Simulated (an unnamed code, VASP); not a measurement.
One calculation of AlGa3N4, two programs

INCAR

```
SYSTEM = AlGa3N4
PREC = Accurate
ENCUT = 520
EDIFF = 1E-6
ISMEAR = 0
SIGMA = 0.05
LREAL = .False.
LASPH = .True.
NELM = 60
ALGO = Normal
ISIF = 2
LWAVE = .False.
LCHARG = .False.
NBANDS = 41
```

The input KPOINTS:

```
Automatic mesh
0
Gamma
  6 6 6
  0 0 0
```

The input POSCAR:

```
AlGa3N4
1.0
    4.4716853600      0.0000000000      0.0000000000
    0.0000000000      4.4716853600      0.0000000000
    0.0000000000      0.0000000000      4.4716853600
Al Ga N
1 3 4
Direct
    0.0212385772      0.0125482985     -0.0437705276
    0.4695322478      0.5250191167     -0.0294313235
    0.5150313739     -0.0098586481      0.5244618095
   -0.0081558575      0.5158746354      0.5077858948
    0.7604431513      0.7260774905      0.2592450409
    0.7500640009      0.2232658623      0.7697045795
    0.2424721442      0.7704565832      0.7692404202
    0.2493743622      0.2366166615      0.2427641062
```

Input for the unnamed code:

```yaml
crystal:
  lattice:
    - [4.47168536, 0.0, 0.0]
    - [0.0, 4.47168536, 0.0]
    - [0.0, 0.0, 4.47168536]
  atoms:
    - { symbol: Al, position: [0.0212385772, 0.0125482985, -0.0437705276] }
    - { symbol: Ga, position: [0.4695322478, 0.5250191167, -0.0294313235] }
    - { symbol: Ga, position: [0.5150313739, -0.0098586481, 0.5244618095] }
    - { symbol: Ga, position: [-0.0081558575, 0.5158746354, 0.5077858948] }
    - { symbol: "N", position: [0.7604431513, 0.7260774905, 0.2592450409] }
    - { symbol: "N", position: [0.7500640009, 0.2232658623, 0.7697045795] }
    - { symbol: "N", position: [0.2424721442, 0.7704565832, 0.7692404202] }
    - { symbol: "N", position: [0.2493743622, 0.2366166615, 0.2427641062] }
basis:
  ecutwfc: 420
kpoints:
  mp_grid: { grid: [6, 6, 6] }
hamiltonian:
  xc: lda
scf:
  occupations: { method: gaussian, width: 0.05 }
output:
  forces: true
  stress: true
  eigenvalues: true
```

Change from the starting cell: all atoms moved at random (sigma 0.1 Å a component).

Alike in both runs: task single point; functional LDA; k mesh 6 × 6 × 6; occupations gaussian, width 0.05 eV; no spin polarisation.

```csv
,VASP,unnamed code
version,VASP 6.6.1,unnamed code
potentials or method,"VASP PAW LDA potentials, release 64 (Al, Ga_d, N)","scalar-relativistic, plane waves, PAW"
plane-wave cutoff (eV),520,420
valence electrons in the cell,62,62
```

```tsv
	VASP	unnamed code	unnamed code less VASP
gap on the k mesh at the Fermi level (eV)	1.53	1.53	+0.002
least direct gap on the mesh (eV)	1.53	1.53	0.000
pressure (GPa)	2.7	1.7	-1.00
traceless stress, the component that is largest in VASP (GPa)	-8.66	-8.35	+0.304
rms of the force components (eV/Å)	2.398	2.364	-0.0343
```

LDA's correlation is that of Perdew and Zunger in VASP and of Perdew and Wang (1992) in the unnamed code. Atom by atom the forces differ by 0.037 eV/Å (rms over components).

Run times:

- unnamed code: 27 s of wall time on 2 threads of an AMD EPYC 7R43 (Zen 3), started by `dft run input.yaml --threads 2 --pin off --max-ram 5120MiB --backend cpu --events-out ev --progress --plain --runs-dir out`.

Each run was timed once on a shared host, so it is rough. A time includes anything else that the run computed. The unnamed code was a development build.
